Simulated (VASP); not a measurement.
# CuO (rocksalt type) (Fm-3m) in VASP: further runs, part 2 of 2

VASP 6.6.1. Earlier steps stand in the parts before.

## Step 4: Electric field gradients, PBE

This run uses another cell than the first one, of 9.56 Å³/atom, 0.952 times its volume.

INCAR

```
SYSTEM = CuO
ALGO     = Normal         ! electronic algorithm
EDIFF    = 1E-8           ! SCF threshold, eV
ENCUT    = 520            ! plane-wave cutoff, eV
GGA      = PE             ! functional
ISIF     = 2              ! what is computed and relaxed
ISMEAR   = -1             ! smearing method
LASPH    = .TRUE.         ! aspherical terms in the spheres
LCHARG   = .FALSE.        ! write CHGCAR
LEFG     = .TRUE.       
LREAL    = .FALSE.        ! projectors in reciprocal space
LWAVE    = .FALSE.        ! write WAVECAR
NBANDS   = 16             ! bands
NELM     = 60             ! most SCF steps
PREC     = Accurate       ! precision mode
SIGMA    = 0.08           ! smearing width, eV
```

KPOINTS

```
k-points
0
G
  24 24 24
  0 0 0
```

POSCAR

```
CuO
1.0
    0.0000000000      2.1225350073      2.1225350073
    2.1225350073      0.0000000000      2.1225350073
    2.1225350073      2.1225350073      0.0000000000
Cu O
1 1
Direct
    0.0000000000      0.0000000000      0.0000000000
    0.5000000000      0.5000000000      0.5000000000
```

Potentials or basis: VASP PAW PBE potentials, release 64 (Cu, O).

The run is started by

```sh
> cat potpaw_PBE.64/Cu/POTCAR potpaw_PBE.64/O/POTCAR > POTCAR
> mpirun -np 1 vasp_std > vasp.out
```

OUTCAR:

```text
SYSTEM = CuO
   EDIFF = 1E-8
   ENCUT = 520
   GGA = PE
   ISIF = 2
   ISMEAR = -1
   LASPH = .TRUE.
   LREAL = .FALSE.
   NELM = 60
   PREC = Accurate

 ion  position               nearest neighbor table
   1  0.000  0.000  0.000-   2 2.12   2 2.12   2 2.12   2 2.12   2 2.12   2 2.12
   2  0.500  0.500  0.500-   1 2.12   1 2.12   1 2.12   1 2.12   1 2.12   1 2.12

  LATTYP: Found a face centered cubic cell.
 ALAT       =     4.2450700146

  Lattice vectors:

 A1 = (   0.0000000000,   2.1225350073,   2.1225350073)
 A2 = (   2.1225350073,   0.0000000000,   2.1225350073)
 A3 = (   2.1225350073,   2.1225350073,   0.0000000000)

Analysis of symmetry for initial positions (statically):
=====================================================================
 Subroutine PRICEL returns:
 Original cell was already a primitive cell.

 Routine SETGRP: Setting up the symmetry group for a
 face centered cubic supercell.

[... 644 lines left out ...]
      direct lattice vectors                 reciprocal lattice vectors
     0.000000000  2.122535007  2.122535007    -0.235567375  0.235567375  0.235567375
     2.122535007  0.000000000  2.122535007     0.235567375 -0.235567375  0.235567375
     2.122535007  2.122535007  0.000000000     0.235567375  0.235567375 -0.235567375

 POSITION                                       TOTAL-FORCE (eV/Angst)
 -----------------------------------------------------------------------------------
      0.00000      0.00000      0.00000        -0.000000     -0.000000     -0.000000
      2.12254      2.12254      2.12254         0.000000      0.000000      0.000000
 -----------------------------------------------------------------------------------
    total drift:                                0.000000     -0.000000     -0.000000

  FREE ENERGIE OF THE ION-ELECTRON SYSTEM (eV)
  ---------------------------------------------------
  free  energy   TOTEN  =        -9.5497420182 eV

  energy  without entropy=       -9.5175042914  energy(sigma->0) =       -9.53362315

 Electric field gradients (V/A^2)
---------------------------------------------------------------------
 ion       V_xx      V_yy      V_zz      V_xy      V_xz      V_yz
---------------------------------------------------------------------
   1       0.000     0.000     0.000     0.001     0.001     0.001
   2       0.000     0.000    -0.000    -0.002    -0.002    -0.002
---------------------------------------------------------------------

 Electric field gradients after diagonalization (V/A^2)
 (convention: |V_zz| > |V_xx| > |V_yy|)
----------------------------------------------------------------------
 ion       V_xx      V_yy      V_zz     asymmetry (V_yy - V_xx)/ V_zz
----------------------------------------------------------------------
   1      -0.001    -0.001     0.003       0.000
   2       0.002     0.002    -0.004       0.000
----------------------------------------------------------------------

           NMR quadrupolar parameters

 Cq : quadrupolar parameter    Cq=e*Q*V_zz/h
 eta: asymmetry parameters     (V_yy - V_xx)/ V_zz
 Q  : nuclear electric quadrupole moment in mb (millibarn)
----------------------------------------------------------------------
 ion       Cq(MHz)       eta       Q (mb)
----------------------------------------------------------------------
   1       0.000       0.000       1.000
   2      -0.000       0.000       1.000
----------------------------------------------------------------------
```

Run time: 88 s. Hardware: 1 thread of AMD EPYC 9R45 (Zen 5), shared host; peak memory 0.21 GiB.

Results:

```
Free energy : -9.5497 eV
Pressure    : 0.3 GPa
```

Levels at points of the mesh, in eV from the Fermi level:
```tsv
k point	band 5	band 6	band 7	band 8	band 9	band 10	band 11	band 12	band 13	band 14
(0.00, 0.00, 0.00)	-2.33	-2.33	-2.33	-2.19	-2.19	1.39	18.16	18.63	18.63	18.63
(0.50, 0.00, 0.00)	-1.83	-1.83	-1.40	0.72	0.72	5.73	9.55	13.73	13.73	20.51
(0.50, 0.50, 0.00)	-3.13	-1.89	-1.64	-1.64	-1.47	5.61	10.56	12.06	16.11	16.11
```

Caveat: without QUAD_EFG the Cq values of the log hold for a quadrupole moment of 1 mb, not for the nuclei; an odd number of electrons without spin polarisation forces a metal; a magnetic or distorted state may lie lower; semilocal functionals often make such compounds metallic where correlation or magnetic order opens a gap, which also shifts bond lengths. With open d or f shells a metallic result of PBE can be an artefact of self-interaction; +U or a hybrid may open a gap.

## Step 5: The runs side by side

```tsv
task	cell	k mesh	k mesh for the DOS	occupations for the DOS	gap on the mesh (eV)	pressure (GPa)
electric field gradients	a = 3.051 Å, angles 60.0°, 2 atoms	16 × 16 × 16	-	-	none	-7.5
density of states	a = 3.002 Å, angles 60.0°, 2 atoms	16 × 16 × 16	24 × 24 × 24	tetrahedron	-	-
electric field gradients	a = 3.002 Å, angles 60.0°, 2 atoms	24 × 24 × 24	-	-	none	0.3
```

Alike in all rows: level PBE; potentials or basis VASP PAW PBE potentials, release 64 (Cu, O); no spin polarisation; cutoff (eV) 520; smearing fermi-dirac 0.08 eV.

Caveats: an odd number of electrons without spin polarisation forces a metal; a magnetic or distorted state may lie lower; semilocal functionals often make such compounds metallic where correlation or magnetic order opens a gap, which also shifts bond lengths; tetrahedron occupations give inexact forces and stress in metals (some runs).

Absolute energies hang on the potentials; compare differences alone.
